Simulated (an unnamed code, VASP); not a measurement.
Si in VASP and in the unnamed code

File INCAR:

```
SYSTEM = Si
ALGO = Normal
EDIFF = 1E-6
EDIFFG = -0.04
ENCUT = 600
GGA = PE
IBRION = 2
ISIF = 3
ISMEAR = 0
LASPH = .True.
LCHARG = .False.
LREAL = .False.
LWAVE = .False.
NELM = 100
NSW = 90
PREC = Accurate
SIGMA = 0.1
```

File KPOINTS:

```
k-points
0
Gamma
  6 6 4
  0 0 0
```

The input POSCAR:

```
Si
1.0
    2.5531106800     -1.8999551200      0.0000000000
    2.5531106800      1.8999551200      0.0000000000
   -1.9010078300      0.0000000000      5.4619761000
Si
4
Direct
    0.1776148900      0.5098906500      0.8535333300
    0.4901093500      0.8223851100      0.6464666700
    0.8223851100      0.4901093500      0.1464666700
    0.5098906500      0.1776148900      0.3535333300
```

Input for the unnamed code:

```yaml
crystal:
  lattice:
    - [2.55311068, -1.89995512, 0.0]
    - [2.55311068, 1.89995512, 0.0]
    - [-1.90100783, 0.0, 5.4619761]
  atoms:
    - { symbol: Si, position: [0.17761489, 0.50989065, 0.85353333] }
    - { symbol: Si, position: [0.49010935, 0.82238511, 0.64646667] }
    - { symbol: Si, position: [0.82238511, 0.49010935, 0.14646667] }
    - { symbol: Si, position: [0.50989065, 0.17761489, 0.35353333] }
basis:
  ecutwfc: 420
kpoints:
  mp_grid: { grid: [6, 6, 4] }
hamiltonian:
  xc: pbe
scf:
  occupations: { method: gaussian, width: 0.1 }
  lower_state_search: "off"
output:
  forces: true
  stress: true
  eigenvalues: true
relax:
  adjacent_minimum: "off"
  f_tol: 0.04
  max_steps: 70
  cell: { stress_tol: 0.4 }
```

Alike in both runs: task relaxation of cell and atoms; functional PBE; k mesh 6 × 6 × 4; occupations gaussian, width 0.1 eV; no spin polarisation.

```csv
,VASP,unnamed code
version,VASP 6.6.1,unnamed code
potentials or method,"VASP PAW PBE potentials, release 64 (Si), cutoff 600 eV","scalar-relativistic, plane waves, PAW"
valence electrons in the cell,16,16
```

VASP gave:

```
gap on the k mesh at the Fermi level, each at its own relaxed structure (eV) : none
relaxed volume (Å³/atom)                                                     : 17.07
relaxed cell length with the largest relative difference (Å)                 : 6.076
```

What did the unnamed code give for the same quantities?

gap on the k mesh at the Fermi level, each at its own relaxed structure (eV): none; relaxed volume (Å³/atom): 17.15; relaxed cell length with the largest relative difference (Å): 6.085.

A gap of «none» marks a metal or a gap that the smearing closes.

Noted on VASP's run: the volume moved by over 15 %.

How long it took:

- unnamed code: 28 s of wall time on 1 thread of an Arm Neoverse V1, started by `dft run input.yaml --threads 1 --pin off --max-ram 2560MiB --backend cpu --events-out ev --progress --plain --runs-dir out`.

Each time is that of a single run on a shared host, so it is rough. The unnamed code's time covers its whole relaxation, of 13 steps. The unnamed code was a development build. These times show the scale of the cost.
